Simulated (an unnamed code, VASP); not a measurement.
## BaTiO3: VASP beside the unnamed code

INCAR

```
SYSTEM = BaTiO3
ALGO = Normal
EDIFF = 1E-8
ENCUT = 520
GGA = PS
ISIF = 2
ISMEAR = -1
LASPH = .True.
LCHARG = .False.
LEFG = .True.
LREAL = .False.
LWAVE = .False.
NBANDS = 28
NELM = 60
PREC = Accurate
SIGMA = 0.03
```

KPOINTS

```
k-points
0
Gamma
  7 7 7
  0 0 0
```

POSCAR

```
BaTiO3
1.0
    3.9998000000     -0.0399980000     -0.0399980000
   -0.0399980000      3.9998000000     -0.0399980000
   -0.0401800000     -0.0401800000      4.0180000000
Ba Ti O
1 1 3
Direct
    0.0000000000      0.0000000000      0.0000000000
    0.5000000000      0.5000000000      0.5000000000
    0.5000000000      0.5000000000      0.0000000000
    0.5000000000      0.0000000000      0.5000000000
    0.0000000000      0.5000000000      0.5000000000
```

Input for the unnamed code:

```yaml
crystal:
  lattice:
    - [3.9998, -0.039998, -0.039998]
    - [-0.039998, 3.9998, -0.039998]
    - [-0.04018, -0.04018, 4.018]
  atoms:
    - { symbol: Ba, position: [0.0, 0.0, 0.0] }
    - { symbol: Ti, position: [0.5, 0.5, 0.5] }
    - { symbol: O, position: [0.5, 0.5, 0.0] }
    - { symbol: O, position: [0.5, 0.0, 0.5] }
    - { symbol: O, position: [0.0, 0.5, 0.5] }
kpoints:
  mp_grid: { grid: [7, 7, 7] }
scf:
  occupations: { method: fermi_dirac, width: 0.03 }
hamiltonian:
  xc: pbesol
  pseudopotentials: { kind: all_electron, datasets: crystal }
output:
  forces: true
  stress: true
  eigenvalues: true
  efg: { contact_densities: true }
```

Change from the starting cell: equal xy, yz and zx shear strains of -2 %, crystal datasets.

Alike in both runs: task electric field gradients; functional PBEsol; k mesh 7 × 7 × 7; occupations fermi-dirac, width 0.03 eV; no spin polarisation.

```csv
,VASP,unnamed code
version,VASP 6.6.1,unnamed code
potentials or method,"VASP PAW PBE potentials, release 64 (Ba_sv, Ti_sv, O), cutoff 520 eV","all-electron PAW with datasets made for the crystal, scalar-relativistic"
```

The unnamed code gave:

```
gap on the k mesh at the Fermi level (eV)                     : 1.68
pressure (GPa)                                                : -4.5
traceless stress, the component that is largest in VASP (GPa) : 2.42
size of Vzz on the site where it differs most (V/Å²)          : 22.6
```

Q: What did VASP give for the same quantities?

A: gap on the k mesh at the Fermi level (eV): 1.65; pressure (GPa): -2.7; traceless stress, the component that is largest in VASP (GPa): 2.49; size of Vzz on the site where it differs most (V/Å²): 24.4.

VASP's potentials were made for PBE, not for PBEsol. The unnamed code ran all-electron here, and VASP with PAW potentials.

Neither program's run includes spin-orbit coupling.

How long it took:

|  | VASP | unnamed code |
| --- | --- | --- |
| wall time | not given | 25 s |
| run on | 1 core | 2 threads |
| processor | Intel Xeon 8259CL | Intel Xeon Platinum 8488C (Sapphire Rapids) |
| launch command | `mpirun -np 1 vasp_std > vasp.out` | `dft run input.yaml --threads 2 --pin off --max-ram 8192MiB --backend cpu --events-out ev --progress --plain --runs-dir out` |

Each time is that of a single run on a host shared with other jobs, which can slow it. A run may also have computed things that aren't shown. The unnamed code was a development build. These times show the scale of the cost.
